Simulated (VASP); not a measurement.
# TaS2 in VASP: a series of runs

Runs on TaS2. Level: PBE+D3(BJ). Tasks: single point.

All numbers are computed with VASP 6.6.1; they aren't measurements. Logs are shortened: lines on timing, memory, paths and dates and some standing lists are left out, and cuts for length are marked.

### 1 The cell of the first run

The cell holds a slab with vacuum, 3 atoms: a = 3.299 Å, b = 3.299 Å, c = 32.180 Å, α = 90.00°, β = 90.00°, γ = 120.00°.

### 2 Single point, PBE+D3(BJ)

Contents of INCAR:

```
SYSTEM = TaS2
PREC = Accurate
ENCUT = 400
EDIFF = 1E-6
ISMEAR = 0
SIGMA = 0.1
LREAL = .FALSE.
LASPH = .TRUE.
NELM = 120
ALGO = Normal
ISIF = 2
LWAVE = .FALSE.
LCHARG = .FALSE.
LDIPOL = .TRUE.
IDIPOL = 3
DIPOL = 0.5 0.5 0.500
GGA = PE
IVDW = 12
NBANDS = 18
GGA_COMPAT = .FALSE.
NELMDL = -8
```

Contents of KPOINTS:

```
regular mesh
0
G
  15 15 1
  0 0 0
```

Contents of POSCAR:

```
TaS2
1.0
    3.2990000000      0.0000000000      0.0000000000
   -1.6495000000      2.8570178071      0.0000000000
    0.0000000000      0.0000000000     32.1803051422
S Ta
2 1
Direct
    0.6666666667      0.3333333333      0.4545529480
    0.3333333333      0.6666666667      0.5454470520
    0.0000000000      0.0000000000      0.5000000000
```

Potentials or basis: VASP PAW PBE potentials, release 64 (S, Ta_pv).

The run is started by

```bash
cat potpaw_PBE.64/S/POTCAR potpaw_PBE.64/Ta_pv/POTCAR > POTCAR
mpirun -np 1 vasp_std > vasp.out
```

OUTCAR:

```text
SYSTEM = TaS2
   PREC = Accurate
   ENCUT = 400
   EDIFF = 1E-6
   ISMEAR = 0
   LREAL = .FALSE.
   LASPH = .TRUE.
   NELM = 120
   ISIF = 2
   GGA = PE
   IVDW = 12
   NELMDL = -8
 IVDW          = 12

 ion  position               nearest neighbor table
   1  0.667  0.333  0.455-   3 2.40   3 2.40   3 2.40
   2  0.333  0.667  0.545-   3 2.40   3 2.40   3 2.40
   3  0.000  0.000  0.500-   1 2.40   2 2.40   1 2.40   2 2.40   1 2.40   2 2.40

  LATTYP: Found a hexagonal cell.
 ALAT       =     3.2990000000
 C/A-ratio  =     9.7545635472

  Lattice vectors:

 A1 = (   3.2990000000,   0.0000000000,   0.0000000000)
 A2 = (  -1.6495000000,   2.8570178071,   0.0000000000)
 A3 = (   0.0000000000,   0.0000000000,  32.1803051422)

Analysis of symmetry for initial positions (statically):
=====================================================================
 Subroutine PRICEL returns:
 Original cell was already a primitive cell.

 Routine SETGRP: Setting up the symmetry group for a
 hexagonal supercell.

 Subroutine GETGRP returns: Found 12 space group operations
 (whereof 12 operations were pure point group operations)
 out of a pool of 24 trial point group operations.

The static configuration has the point symmetry D_3d.

Analysis of symmetry for dynamics (positions and initial velocities):
=====================================================================
 Subroutine PRICEL returns:
 Original cell was already a primitive cell.

 Routine SETGRP: Setting up the symmetry group for a
 hexagonal supercell.

 Subroutine GETGRP returns: Found 12 space group operations
 (whereof 12 operations were pure point group operations)
 out of a pool of 24 trial point group operations.

The dynamic configuration has the point symmetry D_3d.

 Subroutine INISYM returns: Found 12 space group operations
 (whereof 12 operations are pure point group operations),
 and found     1 'primitive' translations

----------------------------------------------------------------------------------------

                                     Primitive cell

  volume of cell :     303.3091

  direct lattice vectors                    reciprocal lattice vectors
     3.299000000  0.000000000  0.000000000     0.303122158  0.175007660  0.000000000
    -1.649500000  2.857017807  0.000000000     0.000000000  0.350015319  0.000000000
     0.000000000  0.000000000 32.180305142     0.000000000  0.000000000  0.031074907

  length of vectors
     3.299000000  3.299000000 32.180305142     0.350015319  0.350015319  0.031074907

  position of ions in fractional coordinates (direct lattice)
     0.666666667  0.333333333  0.454552948
     0.333333333  0.666666667  0.545447052
     0.000000000  0.000000000  0.500000000

  ion indices of the primitive-cell ions
   primitive index   ion index
                 1           1
                 2           2
                 3           3

----------------------------------------------------------------------------------------

 KPOINTS: regular mesh

Automatic generation of k-mesh.
 Grid dimensions read from file:
 generate k-points for:   15   15    1

 Generating k-lattice:

  Cartesian coordinates                     Fractional coordinates (reciprocal lattice)
     0.020208144  0.011667177  0.000000000     0.066666667  0.000000000  0.000000000
     0.000000000  0.023334355  0.000000000     0.000000000  0.066666667  0.000000000
     0.000000000  0.000000000  0.031074907     0.000000000  0.000000000  1.000000000

  Length of vectors
     0.023334355  0.023334355  0.031074907

  Shift w.r.t. Gamma in fractional coordinates (k-lattice)
     0.000000000  0.000000000  0.000000000

 Subroutine IBZKPT returns following result:
 ===========================================

 Found     27 irreducible k-points:

 Following reciprocal coordinates:
            Coordinates               Weight
  0.000000  0.000000  0.000000      1.000000
  0.066667 -0.000000  0.000000      6.000000
  0.133333 -0.000000  0.000000      6.000000
  0.200000 -0.000000  0.000000      6.000000
  0.266667 -0.000000  0.000000      6.000000
  0.333333 -0.000000  0.000000      6.000000
[... 16 lines left out ...]
  0.333333  0.200000  0.000000     12.000000
  0.400000  0.200000  0.000000      6.000000
 [... further k-points ...]
   k-points           NKPTS =     27   k-points in BZ     NKDIM =     27   number of bands    NBANDS=     18
   number of dos      NEDOS =    301   number of ions     NIONS =      3
   total plane-waves  NPLWV = 120960
   dimension x,y,z NGX =    24 NGY =   24 NGZ =  210
   dimension x,y,z NGXF=    48 NGYF=   48 NGZF=  420
   ions per type =               2   1
   NGX,Y,Z   is equivalent  to a cutoff of  12.09, 12.09, 10.85 a.u.
   NGXF,Y,Z  is equivalent  to a cutoff of  24.19, 24.19, 21.70 a.u.
 SYSTEM =  TaS2
   PREC   = accura    normal or accurate (medium, high low for compatibility)
   ISTART =      0    job   : 0-new  1-cont  2-samecut
   ICHARG =      2    charge: 1-file 2-atom 10-const
   ISPIN  =      1    spin polarized calculation?
   LNONCOLLINEAR =      F non collinear calculations
   LSORBIT =      F    spin-orbit coupling
   LASPH  =      T    aspherical Exc in radial PAW
   ENCUT  =  400.0 eV  29.40 Ry    5.42 a.u.   5.38  5.38 52.48*2*pi/ulx,y,z
   NELM   =    120;   NELMIN=  2; NELMDL= -8     # of ELM steps
   EDIFF  = 0.1E-05   stopping-criterion for ELM
   LREAL  =      F    real-space projection
   EDIFFG = 0.1E-04   stopping-criterion for IOM
   NSW    =      0    number of steps for IOM
   IBRION =     -1    ionic relax: 0-MD 1-quasi-New 2-CG
   NFREE  =      0    steps in history (QN), initial steepest desc. (CG)
   ISIF   =      2    stress and relaxation
   ISYM   =      2    0-nonsym 1-usesym 2-fastsym
   POTIM  = 0.5000    time-step for ionic-motion
   TEBEG  =    0.0;   TEEND  =   0.0 temperature during run
   PSTRESS=    0.0 pullay stress
   NELECT =      23.0000    total number of electrons
   NUPDOWN=      -1.0000    fix difference up-down
   EMIN   =  10.00;   EMAX   =-10.00  energy-range for DOS
   EFERMI =   0.00;   METHOD = LEGACY
   ISMEAR =     0;   SIGMA  =   0.10  broadening in eV -4-tet -1-fermi 0-gaus
   EFERMI_NEDOS =   21; number of points for ismear=-14 and -15
   IALGO  =     38    algorithm
   IMIX   =      4    mixing-type and parameters
     AMIX     =   0.40;   BMIX     =  1.00
     AMIX_MAG =   1.60;   BMIX_MAG =  1.00
  volume/ion in A,a.u.               =     101.10       682.28
  Fermi-wavevector in a.u.,A,eV,Ry     =   0.692929  1.309447  6.532852  0.480151
  Thomas-Fermi vector in A             =   1.775000
   LORBIT       =      0    0 simple, 1 ext, 2 COOP (PROOUT), +10 PAW based schemes
   GGA     = PE    functional components
   LHFCALC =     F    Hartree Fock is set to
   AEXX    =    0.0000 exact exchange contribution
   IVDW    =    12    specifies the selected vdW correction
   LEPSILON=     F    determine dielectric tensor
   LRPA    =     F    only Hartree local field effects (RPA)
 non-spin polarized calculation
 Gauss-broadening in eV      SIGMA  =   0.10
  energy-cutoff  :      400.00
  volume of cell :      303.31
 maximum number of plane-waves:      5625
 NGX is ok and might be reduce to    24

 number of electron      23.0000001 magnetization

 dipolmoment           0.000000      0.000000     -0.000000 electrons x Angstroem

 Free energy of the ion-electron system (eV)
  ---------------------------------------------------
  ext. energy  EPLUGINS =         0.00000000
  ---------------------------------------------------
  free energy    TOTEN  =       -22.92190946 eV

  energy without entropy =      -22.91386236  energy(sigma->0) =      -22.91788591

 E-fermi :  -2.9710     XC(G=0):  -2.2810

 val. band max:       -3.0315910397   @ k =   0.3333   0.1333   0.0000
 cond. band min:      -2.9529557145   @ k =   0.0000   0.0000   0.0000
 fundamental gap:      0.0786353253
 Fermi energy:        -2.9710222113

 k-point     1 :       0.0000    0.0000    0.0000
  band No.  band energies     occupation
      1     -38.1893      2.00000
      2     -38.1285      2.00000
      3     -38.1285      2.00000
      4     -18.1808      2.00000
      5     -16.3810      2.00000
      6      -9.5369      2.00000
[... 10 lines left out ...]
     17       1.4986      0.00000
     18       1.5568      0.00000

 k-point     2 :       0.0667   -0.0000    0.0000
  band No.  band energies     occupation
      1     -38.1862      2.00000
      2     -38.1445      2.00000
      3     -38.1321      2.00000
      4     -18.1052      2.00000
      5     -16.3780      2.00000
      6      -9.4522      2.00000
[... 10 lines left out ...]
     17       1.6195      0.00000
     18       1.6826      0.00000

 k-point     3 :       0.1333   -0.0000    0.0000
  band No.  band energies     occupation
      1     -38.1897      2.00000
      2     -38.1772      2.00000
      3     -38.1423      2.00000
      4     -17.8866      2.00000
      5     -16.3693      2.00000
      6      -9.2089      2.00000
[... 10 lines left out ...]
     17       1.9236      0.00000
     18       2.0016      0.00000

 k-point     4 :       0.2000   -0.0000    0.0000
  band No.  band energies     occupation
      1     -38.2550      2.00000
      2     -38.1643      2.00000
      3     -38.1572      2.00000
      4     -17.5505      2.00000
      5     -16.3530      2.00000
      6      -8.8679      2.00000
[... 375 lines left out ...]
      4     -16.3362      2.00000
      5     -16.1603      2.00000
      6      -9.0739      2.00000
[... 10 lines left out ...]
     17       3.7670      0.00000
     18       4.2920      0.00000

 k-point    23 :       0.3333    0.2000    0.0000
  band No.  band energies     occupation
      1     -38.4360      2.00000
      2     -38.2814      2.00000
      3     -38.1138      2.00000
      4     -16.2975      2.00000
      5     -15.9074      2.00000
      6      -9.4467      2.00000
[... 10 lines left out ...]
     17       3.7589      0.00000
     18       4.2893      0.00000

 k-point    24 :       0.4000    0.2000    0.0000
  band No.  band energies     occupation
      1     -38.4428      2.00000
      2     -38.2897      2.00000
      3     -38.1112      2.00000
      4     -16.2905      2.00000
      5     -15.8045      2.00000
      6      -9.5858      2.00000
[... 10 lines left out ...]
     17       3.8662      0.00000
     18       4.1447      0.00000

 [... further k-points ...]

------------------------ aborting loop because EDIFF is reached ----------------------------------------

 vacuum level on the upper side and lower side of the slab       (xc-potential included)        -0.011        -0.011

 Edisp (eV)   -0.89494

 E8    (eV) :    -0.4089

  FORCE on cell =-STRESS in cart. coord.  units (eV):
  Direction    XX          YY          ZZ          XY          YZ          ZX
  --------------------------------------------------------------------------------------
  -------------------------------------------------------------------------------------
  Total       3.67454     3.67454     5.15594    -0.00000    -0.00000     0.00000
  in kB      19.41013    19.41013    27.23534    -0.00000    -0.00000     0.00000
  external pressure =       22.02 kB  Pullay stress =        0.00 kB

 VOLUME and BASIS-vectors are now :
 -----------------------------------------------------------------------------
  energy-cutoff  :      400.00
  volume of cell :      303.31
      direct lattice vectors                 reciprocal lattice vectors
     3.299000000  0.000000000  0.000000000     0.303122158  0.175007660  0.000000000
    -1.649500000  2.857017807  0.000000000     0.000000000  0.350015319  0.000000000
     0.000000000  0.000000000 32.180305142     0.000000000  0.000000000  0.031074907

 POSITION                                       TOTAL-FORCE (eV/Angst)
 -----------------------------------------------------------------------------------
      1.64950      0.95234     14.62765         0.000000     -0.000000     -1.772498
     -0.00000      1.90468     17.55265        -0.000000      0.000000      1.772498
      0.00000      0.00000     16.09015         0.000000      0.000000      0.000000
 -----------------------------------------------------------------------------------
    total drift:                               -0.000000     -0.000000      0.000000

  FREE ENERGIE OF THE ION-ELECTRON SYSTEM (eV)
  ---------------------------------------------------
  free  energy   TOTEN  =       -23.8168481080 eV

  energy  without entropy=      -23.8088010104  energy(sigma->0) =      -23.81282456

 vacuum level on the upper side and lower side of the slab         1.985         1.985
```

Wall time 2 min (1 thread of Intel Xeon 8481C, shared host); peak memory 0.39 GiB.

What came out:

```
Free energy                : -23.8168 eV
Largest force              : 1.772 eV/Å
Band gap on the k mesh     : zero (an odd number of electrons rules out a gap without spin polarisation)
Dispersion energy per atom : -0.298 eV
```

Forces on the atoms (eV/Å):
```
S    0.000  0.000 -1.772
S    0.000  0.000  1.772
Ta   0.000  0.000  0.000
```

Caveat: spin-orbit coupling is left out, which moves the levels of the heavy elements; an odd number of electrons without spin polarisation forces a metal; a magnetic or distorted state may lie lower.

[end of part 1 of 2]

The gap in the log of VASP goes by the Fermi energy; the results here count the filled bands.